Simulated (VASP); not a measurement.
# BN (P6_3/mmc) in VASP: further runs

The runs below take BN through single point, with LDA.

All numbers are computed with VASP 6.6.1; they aren't measurements. Logs are shortened: lines on timing, memory, paths and dates and some standing lists are left out, and cuts for length are marked.

### 1 The cell of the first run

Symmetry: P6_3/mmc, No. 194, hexagonal system. Conventional cell: a = 2.488 Å, b = 2.488 Å, c = 6.487 Å, α = 90.00°, β = 90.00°, γ = 120.00°. Within 1.9 Å of B (site symmetry -6m2) lie 3 N at 1.44 Å. N (site symmetry -6m2) has 3 B at 1.44 Å within 1.9 Å.

### 2 Single point, LDA

INCAR reads:

```
  ALGO = Normal
  EDIFF = 1E-6
  ENCUT = 600
  GGA = CA
  GGA_COMPAT = F
  ISIF = 2
  ISMEAR = 0
  LASPH = T
  LCHARG = F
  LREAL = F
  LWAVE = F
  NBANDS = 16
  NELM = 120
  PREC = Accurate
  SIGMA = 0.02
```

KPOINTS reads:

```
k-points
0
Gamma
  12 12 4
```

POSCAR reads:

```
BN
1.0
    2.4883198777      0.0000000000      0.0000000000
   -1.2441599388      2.1549482268      0.0000000000
    0.0000000000      0.0000000000      6.4872388358
B N
2 2
Direct
    0.3333333333      0.6666666667      0.0000000000
    0.6666666667      0.3333333333      0.5000000000
    0.3333333333      0.6666666667      0.5000000000
    0.6666666667      0.3333333333      1.0000000000
```

Potentials or basis: VASP PAW LDA potentials, release 64 (B, N).

Started as:

```bash
cat potpaw_LDA.64/B/POTCAR potpaw_LDA.64/N/POTCAR > POTCAR
mpirun -np 1 vasp_std > vasp.out
```

OUTCAR:

```text
EDIFF = 1E-6
   ENCUT = 600
   GGA = CA
   ISIF = 2
   ISMEAR = 0
   LASPH = T
   LREAL = F
   NELM = 120
   PREC = Accurate

 ion  position               nearest neighbor table
   1  0.333  0.667  0.000-   4 1.44   4 1.44   4 1.44
   2  0.667  0.333  0.500-   3 1.44   3 1.44   3 1.44
   3  0.333  0.667  0.500-   2 1.44   2 1.44   2 1.44
   4  0.667  0.333  0.000-   1 1.44   1 1.44   1 1.44

  LATTYP: Found a hexagonal cell.
 ALAT       =     2.4883198777
 C/A-ratio  =     2.6070759206

  Lattice vectors:

 A1 = (   2.4883198777,   0.0000000000,   0.0000000000)
 A2 = (  -1.2441599388,   2.1549482268,   0.0000000000)
 A3 = (   0.0000000000,   0.0000000000,   6.4872388358)

Analysis of symmetry for initial positions (statically):
=====================================================================
 Subroutine PRICEL returns:
 Original cell was already a primitive cell.

 Routine SETGRP: Setting up the symmetry group for a
 hexagonal supercell.

 Subroutine GETGRP returns: Found 24 space group operations
 (whereof 12 operations were pure point group operations)
 out of a pool of 24 trial point group operations.

The static configuration has the point symmetry D_3h.
 The point group associated with its full space group is D_6h.

Analysis of symmetry for dynamics (positions and initial velocities):
=====================================================================
 Subroutine PRICEL returns:
 Original cell was already a primitive cell.

 Routine SETGRP: Setting up the symmetry group for a
 hexagonal supercell.

 Subroutine GETGRP returns: Found 24 space group operations
 (whereof 12 operations were pure point group operations)
 out of a pool of 24 trial point group operations.

The dynamic configuration has the point symmetry D_3h.
 The point group associated with its full space group is D_6h.

 Subroutine INISYM returns: Found 24 space group operations
 (whereof 12 operations are pure point group operations),
 and found     1 'primitive' translations

----------------------------------------------------------------------------------------

                                     Primitive cell

  volume of cell :      34.7859

  direct lattice vectors                    reciprocal lattice vectors
     2.488319878  0.000000000  0.000000000     0.401877592  0.232024136  0.000000000
    -1.244159939  2.154948227  0.000000000     0.000000000  0.464048272  0.000000000
     0.000000000  0.000000000  6.487238836     0.000000000  0.000000000  0.154148787

  length of vectors
     2.488319878  2.488319878  6.487238836     0.464048272  0.464048272  0.154148787

  position of ions in fractional coordinates (direct lattice)
     0.333333333  0.666666667  0.000000000
     0.666666667  0.333333333  0.500000000
     0.333333333  0.666666667  0.500000000
     0.666666667  0.333333333  0.000000000

  ion indices of the primitive-cell ions
   primitive index   ion index
                 1           1
                 2           2
                 3           3
                 4           4

----------------------------------------------------------------------------------------

 KPOINTS: k-points

Automatic generation of k-mesh.
 Grid dimensions read from file:
 generate k-points for:   12   12    4

 Generating k-lattice:

  Cartesian coordinates                     Fractional coordinates (reciprocal lattice)
     0.033489799  0.019335345  0.000000000     0.083333333  0.000000000  0.000000000
     0.000000000  0.038670689  0.000000000     0.000000000  0.083333333  0.000000000
     0.000000000  0.000000000  0.038537197     0.000000000  0.000000000  0.250000000

  Length of vectors
     0.038670689  0.038670689  0.038537197

  Shift w.r.t. Gamma in fractional coordinates (k-lattice)
     0.000000000  0.000000000  0.000000000

 Subroutine IBZKPT returns following result:
 ===========================================

 Found     57 irreducible k-points:

 Following reciprocal coordinates:
            Coordinates               Weight
  0.000000  0.000000  0.000000      1.000000
  0.083333  0.000000  0.000000      6.000000
  0.166667  0.000000  0.000000      6.000000
  0.250000 -0.000000  0.000000      6.000000
  0.333333  0.000000  0.000000      6.000000
  0.416667 -0.000000  0.000000      6.000000
[... 16 lines left out ...]
  0.250000 -0.000000  0.250000     12.000000
  0.333333  0.000000  0.250000     12.000000
 [... further k-points ...]
   k-points           NKPTS =     57   k-points in BZ     NKDIM =     57   number of bands    NBANDS=     16
   number of dos      NEDOS =    301   number of ions     NIONS =      4
   total plane-waves  NPLWV =  21600
   dimension x,y,z NGX =    20 NGY =   20 NGZ =   54
   dimension x,y,z NGXF=    40 NGYF=   40 NGZF=  108
   ions per type =               2   2
   NGX,Y,Z   is equivalent  to a cutoff of  13.36, 13.36, 13.84 a.u.
   NGXF,Y,Z  is equivalent  to a cutoff of  26.72, 26.72, 27.68 a.u.
 SYSTEM =  unknown system
   PREC   = accura    normal or accurate (medium, high low for compatibility)
   ISTART =      0    job   : 0-new  1-cont  2-samecut
   ICHARG =      2    charge: 1-file 2-atom 10-const
   ISPIN  =      1    spin polarized calculation?
   LNONCOLLINEAR =      F non collinear calculations
   LSORBIT =      F    spin-orbit coupling
   LASPH  =      T    aspherical Exc in radial PAW
   ENCUT  =  600.0 eV  44.10 Ry    6.64 a.u.   4.97  4.97 12.96*2*pi/ulx,y,z
   NELM   =    120;   NELMIN=  2; NELMDL= -5     # of ELM steps
   EDIFF  = 0.1E-05   stopping-criterion for ELM
   LREAL  =      F    real-space projection
   EDIFFG = 0.1E-04   stopping-criterion for IOM
   NSW    =      0    number of steps for IOM
   IBRION =     -1    ionic relax: 0-MD 1-quasi-New 2-CG
   NFREE  =      0    steps in history (QN), initial steepest desc. (CG)
   ISIF   =      2    stress and relaxation
   ISYM   =      2    0-nonsym 1-usesym 2-fastsym
   POTIM  = 0.5000    time-step for ionic-motion
   TEBEG  =    0.0;   TEEND  =   0.0 temperature during run
   PSTRESS=    0.0 pullay stress
   NELECT =      16.0000    total number of electrons
   NUPDOWN=      -1.0000    fix difference up-down
   EMIN   =  10.00;   EMAX   =-10.00  energy-range for DOS
   EFERMI =   0.00;   METHOD = LEGACY
   ISMEAR =     0;   SIGMA  =   0.02  broadening in eV -4-tet -1-fermi 0-gaus
   EFERMI_NEDOS =   21; number of points for ismear=-14 and -15
   IALGO  =     38    algorithm
   IMIX   =      4    mixing-type and parameters
     AMIX     =   0.40;   BMIX     =  1.00
     AMIX_MAG =   1.60;   BMIX_MAG =  1.00
  volume/ion in A,a.u.               =       8.70        58.69
  Fermi-wavevector in a.u.,A,eV,Ry     =   1.263709  2.388064 21.727976  1.596961
  Thomas-Fermi vector in A             =   2.397052
   LORBIT       =      0    0 simple, 1 ext, 2 COOP (PROOUT), +10 PAW based schemes
   GGA     = CA    functional components
   LHFCALC =     F    Hartree Fock is set to
   AEXX    =    0.0000 exact exchange contribution
   IVDW    =     0    specifies the selected vdW correction
   LEPSILON=     F    determine dielectric tensor
   LRPA    =     F    only Hartree local field effects (RPA)
 non-spin polarized calculation
 Gauss-broadening in eV      SIGMA  =   0.02
  energy-cutoff  :      600.00
  volume of cell :       34.79
 maximum number of plane-waves:      1191
 NGX is ok and might be reduce to    20

 number of electron      16.0000001 magnetization

 Free energy of the ion-electron system (eV)
  ---------------------------------------------------
  ext. energy  EPLUGINS =         0.00000000
  ---------------------------------------------------
  free energy    TOTEN  =       -38.58510269 eV

  energy without entropy =      -38.58510269  energy(sigma->0) =      -38.58510269

 E-fermi :   2.6203     XC(G=0): -10.7063

 val. band max:        2.4439575920   @ k =   0.3333   0.2500   0.0000
 cond. band min:       6.4946875316   @ k =   0.5000  -0.0000   0.0000
 fundamental gap:      4.0507299395
 Fermi energy:         2.6203180054

 k-point     1 :       0.0000    0.0000    0.0000
  band No.  band energies     occupation
      1     -15.3042      2.00000
      2     -14.9320      2.00000
      3      -4.1085      2.00000
      4      -1.6513      2.00000
      5       1.1040      2.00000
      6       1.1040      2.00000
[... 8 lines left out ...]
     15      15.1948      0.00000
     16      15.5172      0.00000

 k-point     2 :       0.0833    0.0000    0.0000
  band No.  band energies     occupation
      1     -15.1658      2.00000
      2     -14.7993      2.00000
      3      -3.9173      2.00000
      4      -1.4813      2.00000
      5       0.5511      2.00000
      6       0.5937      2.00000
[... 8 lines left out ...]
     15      14.9969      0.00000
     16      15.6255      0.00000

 k-point     3 :       0.1667    0.0000    0.0000
  band No.  band energies     occupation
      1     -14.7576      2.00000
      2     -14.4085      2.00000
      3      -3.3503      2.00000
      4      -0.9818      2.00000
      5      -0.8596      2.00000
      6      -0.8063      2.00000
[... 8 lines left out ...]
     15      16.3780      0.00000
     16      16.6620      0.00000

 k-point     4 :       0.2500   -0.0000    0.0000
  band No.  band energies     occupation
      1     -14.1047      2.00000
      2     -13.7864      2.00000
      3      -2.6638      2.00000
      4      -2.5844      2.00000
      5      -2.4311      2.00000
      6      -0.5608      2.00000
[... 8 lines left out ...]
     15      17.8767      0.00000
     16      18.5402      0.00000

 k-point     5 :       0.3333    0.0000    0.0000
  band No.  band energies     occupation
      1     -13.2709      2.00000
      2     -13.0024      2.00000
      3      -4.4725      2.00000
      4      -4.3684      2.00000
      5      -1.2217      2.00000
      6      -1.2020      2.00000
[... 8 lines left out ...]
     15      18.1741      0.00000
     16      21.0939      0.00000

 k-point     6 :       0.4167   -0.0000    0.0000
  band No.  band energies     occupation
      1     -12.4241      2.00000
      2     -12.2411      2.00000
      3      -5.9232      2.00000
      4      -5.8210      2.00000
      5      -1.6220      2.00000
      6      -1.5425      2.00000
[... 8 lines left out ...]
     15      17.5306      0.00000
     16      21.5933      0.00000

 k-point     7 :       0.5000   -0.0000    0.0000
  band No.  band energies     occupation
      1     -11.9908      2.00000
      2     -11.9062      2.00000
      3      -6.5167      2.00000
      4      -6.4440      2.00000
      5      -1.7671      2.00000
      6      -1.6867      2.00000
[... 8 lines left out ...]
     15      17.4971      0.00000
     16      21.4082      0.00000

 k-point     8 :       0.0833    0.0833    0.0000
  band No.  band energies     occupation
      1     -14.8924      2.00000
      2     -14.5374      2.00000
      3      -3.5380      2.00000
      4      -1.1464      2.00000
      5      -0.3545      2.00000
      6      -0.3242      2.00000
[... 8 lines left out ...]
     15      15.6599      0.00000
     16      16.6710      0.00000

 k-point     9 :       0.1667    0.0833    0.0000
  band No.  band energies     occupation
      1     -14.3606      2.00000
      2     -14.0295      2.00000
      3      -2.7938      2.00000
      4      -1.8518      2.00000
      5      -1.8026      2.00000
      6      -0.4992      2.00000
[... 8 lines left out ...]
     15      17.1711      0.00000
     16      17.9441      0.00000
[... 172 lines left out ...]
 k-point    19 :       0.3333    0.3333    0.0000
  band No.  band energies     occupation
      1     -11.3318      2.00000
      2     -11.3318      2.00000
      3      -5.7321      2.00000
      4      -5.5340      2.00000
      5      -4.6428      2.00000
      6      -4.6428      2.00000
[... 8 lines left out ...]
     15      19.2722      0.00000
     16      20.3541      0.00000

 k-point    20 :       0.0000    0.0000    0.2500
  band No.  band energies     occupation
      1     -15.2532      2.00000
      2     -14.9903      2.00000
      3      -3.8125      2.00000
      4      -2.1049      2.00000
      5       1.1108      2.00000
      6       1.1108      2.00000
[... 8 lines left out ...]
     15      15.3165      0.00000
     16      15.5042      0.00000

 k-point    21 :       0.0833    0.0000    0.2500
  band No.  band energies     occupation
      1     -15.1156      2.00000
      2     -14.8568      2.00000
      3      -3.6240      2.00000
      4      -1.9317      2.00000
      5       0.5591      2.00000
      6       0.5912      2.00000
[... 8 lines left out ...]
     15      15.0618      0.00000
     16      15.4836      0.00000

 k-point    22 :       0.1667    0.0000    0.2500
  band No.  band energies     occupation
      1     -14.7096      2.00000
      2     -14.4630      2.00000
      3      -3.0670      2.00000
      4      -1.4382      2.00000
      5      -0.8450      2.00000
      6      -0.7869      2.00000
[... 8 lines left out ...]
     15      16.2581      0.00000
     16      16.3566      0.00000

 k-point    23 :       0.2500   -0.0000    0.2500
  band No.  band energies     occupation
      1     -14.0607      2.00000
      2     -13.8358      2.00000
      3      -2.6807      2.00000
      4      -2.6055      2.00000
      5      -2.1250      2.00000
      6      -0.5806      2.00000
[... 8 lines left out ...]
     15      18.5581      0.00000
     16      18.6544      0.00000

 k-point    24 :       0.3333    0.0000    0.2500
  band No.  band energies     occupation
      1     -13.2334      2.00000
      2     -13.0436      2.00000
      3      -4.4626      2.00000
      4      -4.3881      2.00000
      5      -1.1911      2.00000
      6      -1.1373      2.00000
[... 8 lines left out ...]
     15      19.2602      0.00000
     16      21.1129      0.00000

 [... further k-points ...]
[... 5 lines left out ...]
  --------------------------------------------------------------------------------------
  -------------------------------------------------------------------------------------
  Total        0.1845611      0.1845611     -0.0529785      0.0000000      0.0000000      0.0000000
  in kB        8.5005644      8.5005644     -2.4400978      0.0000000      0.0000000      0.0000000
  external PRESSURE =       4.8536770 kB  Pullay stress =       0.0000000 kB

 VOLUME and BASIS-vectors are now :
 -----------------------------------------------------------------------------
  energy-cutoff  :      600.00
  volume of cell :       34.79
      direct lattice vectors                 reciprocal lattice vectors
     2.488319878  0.000000000  0.000000000     0.401877592  0.232024136  0.000000000
    -1.244159939  2.154948227  0.000000000     0.000000000  0.464048272  0.000000000
     0.000000000  0.000000000  6.487238836     0.000000000  0.000000000  0.154148787

 POSITION                                       TOTAL-FORCE (eV/Angst)
 -----------------------------------------------------------------------------------
     -0.00000      1.43663      0.00000        -0.000000      0.000000      0.000000
      1.24416      0.71832      3.24362         0.000000      0.000000      0.000000
     -0.00000      1.43663      3.24362        -0.000000      0.000000      0.000000
      1.24416      0.71832      0.00000         0.000000      0.000000      0.000000
 -----------------------------------------------------------------------------------
    total drift:                               -0.000000      0.000000      0.000000

  FREE ENERGIE OF THE ION-ELECTRON SYSTEM (eV)
  ---------------------------------------------------
  free  energy   TOTEN  =       -38.5851026891 eV

  energy  without entropy=      -38.5851026891  energy(sigma->0) =      -38.58510269
```

Run time: 21 s. Hardware: 1 thread of Intel Xeon 8481C, shared host; peak memory 0.15 GiB.

What came out:

* Free energy: -38.5851 eV
* Pressure: 0.5 GPa
* Band gap on the k mesh: 4.05 eV (least direct gap 4.47 eV)

Stress tensor (GPa, compression positive):
```
 0.85  0.00  0.00
 0.00  0.85  0.00
 0.00  0.00 -0.24
```

Levels at points of the mesh, in eV from the valence-band top:
```
           k point  band 6  band 7  band 8  band 9  band 10  band 11
(0.00, 0.00, 0.00)   -1.34   -1.29   -1.29    5.08    10.37    11.56
(0.50, 0.00, 0.00)   -4.13   -1.60   -0.42    4.05     5.65     9.64
(0.00, 0.00, 0.50)   -1.32   -1.32   -1.32    7.65     7.65    11.63
(0.50, 0.00, 0.50)   -4.17   -0.98   -0.98    4.57     4.57    10.10
```

A k mesh can miss the band edges.

(Continued in part 2 of 2.)
